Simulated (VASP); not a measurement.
MnAg2O4, 28 atoms in the cell. The typed cell holds 28 atoms: a = 10.098 Å, b = 7.059 Å, c = 5.529 Å, α = 90.00°, β = 90.00°, γ = 90.00°. 

```yaml
Program: VASP 6.6.1
Task: single point
Functional: PBE
Dispersion: D3(BJ)
Potentials_or_basis: VASP PAW PBE potentials, release 64 (Mn_pv, Ag, O)
Cutoff: 520 eV
k_mesh: 1 × 1 × 2
Occupations: fermi-dirac, width 0.05 eV
Spin: collinear spin, ferromagnetic start
Starting_moments: "[3.5, 3.5, 3.5, 3.5, 0.0, 0.0, 0.0, 0.0, 0.0, 0.0, 0.0, 0.0, 0.0, 0.0, 0.0, 0.0, 0.0, 0.0, 0.0, 0.0, 0.0, 0.0, 0.0, 0.0, 0.0, 0.0, 0.0, 0.0] μB"
Dipole_correction: no
Further_INCAR_settings: LREAL = Auto; ALGO = Normal; EDIFF = 1e-06; NBANDS = 142
```

Potentials or basis: VASP PAW PBE potentials, release 64 (Mn_pv, Ag, O).

Command:

```console
$ cat potpaw_PBE.64/Mn_pv/POTCAR potpaw_PBE.64/Ag/POTCAR potpaw_PBE.64/O/POTCAR > POTCAR
$ mpirun -np 1 vasp_std > vasp.out
```

Hardware: 1 thread of Intel Xeon 8259CL (shared host).

Q: Estimate the wall time of this run.

A: Run time: 32 min on 1 thread of Intel Xeon 8259CL (shared host), peak memory 0.68 GiB. Counts: scf iterations 32, k points 2.
